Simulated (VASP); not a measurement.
Set up this calculation in VASP 6.6.1, as the native input.

- Task: single point
- Functional: PBE
- Potentials or basis: VASP PAW PBE potentials, release 64 (Li_sv, Zn, O)
- Cutoff: 520 eV
- k mesh: 4 × 4 × 4
- Occupations: gaussian, width 0.1 eV
- Spin: no spin polarisation
- Dipole correction: no
- Further INCAR settings: ALGO = Normal; EDIFF = 1e-07; NBANDS = 41

The structure of Li2ZnO2 lies in POSCAR:

```
Li2ZnO2
1.0
   -3.1598922118      0.0036293949      0.0029602285
    0.0049231044      0.0008892373     -5.1761510499
    0.0062996319     -5.4711088074      0.0007972012
Li Zn O
4 2 4
Direct
    0.4998916589      0.3595099741      0.8333413314
    0.9999734567      0.3595470097      0.3332676677
    1.0000375456      0.6405080780      0.6667072347
    0.5000567711      0.6404490058      0.1666578172
    0.9999632392     -0.0000505059      1.0000384778
    0.5001340895      0.0000604089      0.4999953957
    0.5009192072      0.7592729672      0.8332333360
    1.0009925749      0.7591452322      0.3332247812
    0.9989636668      0.2408033700      0.6667464616
    0.4990677903      0.2407544601      0.1667874969
```

One way to write it, as run:

INCAR

```
SYSTEM = Li2ZnO2
  ALGO = Normal
  EDIFF = 1E-7
  ENCUT = 520
  GGA = PE
  ISIF = 2
  ISMEAR = 0
  LASPH = .TRUE.
  LCHARG = .FALSE.
  LREAL = .FALSE.
  LWAVE = .FALSE.
  NBANDS = 41
  NELM = 60
  PREC = Accurate
  SIGMA = 0.1
```

KPOINTS

```
k-points
0
G
  4 4 4
  0 0 0
```

Potentials or basis: VASP PAW PBE potentials, release 64 (Li_sv, Zn, O).

Launch:

```console
$ cat potpaw_PBE.64/Li_sv/POTCAR potpaw_PBE.64/Zn/POTCAR potpaw_PBE.64/O/POTCAR > POTCAR
$ mpirun -np 1 vasp_std > vasp.out
```

Results of the run:

* Largest force: 0.020 eV/Å
* Band gap on the k mesh: 2.92 eV

Caveat: the k points lie up to 0.50 Å⁻¹ apart.

Wall time 2.1 min on 1 thread of Oxide Virtual Turin-like Processor, with other jobs on the host, peak memory 0.22 GiB.
